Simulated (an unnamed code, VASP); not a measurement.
## Al3SbP2: VASP beside the unnamed code

INCAR

```
  PREC = Accurate
  ENCUT = 520
  EDIFF = 1E-6
  ISMEAR = 0
  SIGMA = 0.01
  LREAL = False
  LASPH = True
  NELM = 60
  ALGO = Normal
  ISIF = 2
  LWAVE = False
  LCHARG = False
  GGA = PE
  NBANDS = 21
```

The input KPOINTS:

```
Automatic mesh
0
Gamma
  8 8 8
```

POSCAR

```
Al3SbP2
1.0
   -2.0496667583      2.0496667583      8.6931543874
    2.0496667583     -2.0496667583      8.6931543874
    2.0496667583      2.0496667583     -8.6931543874
P Al Sb
2 3 1
Direct
    0.1734243655      0.1734243655      0.0000000000
    0.8265756345      0.8265756345      0.0000000000
    0.7500000000      0.2500000000      0.5000000000
    0.4035406610      0.9035406610      0.5000000000
    0.0964593390      0.5964593390      0.5000000000
    0.5000000000      0.5000000000      0.0000000000
```

Input for the unnamed code:

```yaml
crystal:
  lattice:
    - [-2.0496667583, 2.0496667583, 8.6931543874]
    - [2.0496667583, -2.0496667583, 8.6931543874]
    - [2.0496667583, 2.0496667583, -8.6931543874]
  atoms:
    - { symbol: P, position: [0.1734243655, 0.1734243655, 0.0] }
    - { symbol: Al, position: [0.75, 0.25, 0.5] }
    - { symbol: P, position: [0.8265756345, 0.8265756345, 0.0] }
    - { symbol: Al, position: [0.403540661, 0.903540661, 0.5] }
    - { symbol: Sb, position: [0.5, 0.5, 0.0] }
    - { symbol: Al, position: [0.096459339, 0.596459339, 0.5] }
kpoints:
  mp_grid: { grid: [8, 8, 8] }
hamiltonian:
  xc: pbe
scf:
  occupations: { method: fixed }
  n_extra_bands: 5
output:
  forces: true
  stress: true
  eigenvalues: true
```

Alike in both runs: task single point; functional PBE; k mesh 8 × 8 × 8; no spin polarisation.

|  | VASP | unnamed code |
| --- | --- | --- |
| version | VASP 6.6.1 | unnamed code |
| potentials or method | VASP PAW PBE potentials, release 64 (P, Al, Sb) | plane waves, PAW |
| plane-wave cutoff (eV) | 520 | 420 |
| occupations | gaussian, width 0.01 eV | fixed |
| valence electrons in the cell | 24 | 34 |

The unnamed code gave:

- gap on the k mesh at the Fermi level (eV): 1.13
- pressure (GPa): -1.9
- rms of the force components (eV/Å): 0.012

**Question.** What did VASP give for the same quantities?

**Answer.** gap on the k mesh at the Fermi level (eV): 1.12; pressure (GPa): -1.9; rms of the force components (eV/Å): 0.003.

VASP's potentials hold 24 valence electrons a cell and the unnamed code's 34, so a difference there can come from the potentials and not from the codes.

Neither program's run includes spin-orbit coupling.

Run times:

- unnamed code: 13 s of wall time on 2 threads of an Intel Xeon Platinum 8259CL (Skylake/Cascade Lake), started by `dft run input.yaml --threads 2 --pin off --max-ram 3686MiB --backend cpu --events-out ev --progress --plain --runs-dir out`.

Each run was timed once on a shared host, so it is rough. A time includes anything else that the run computed. The unnamed code was a development build.
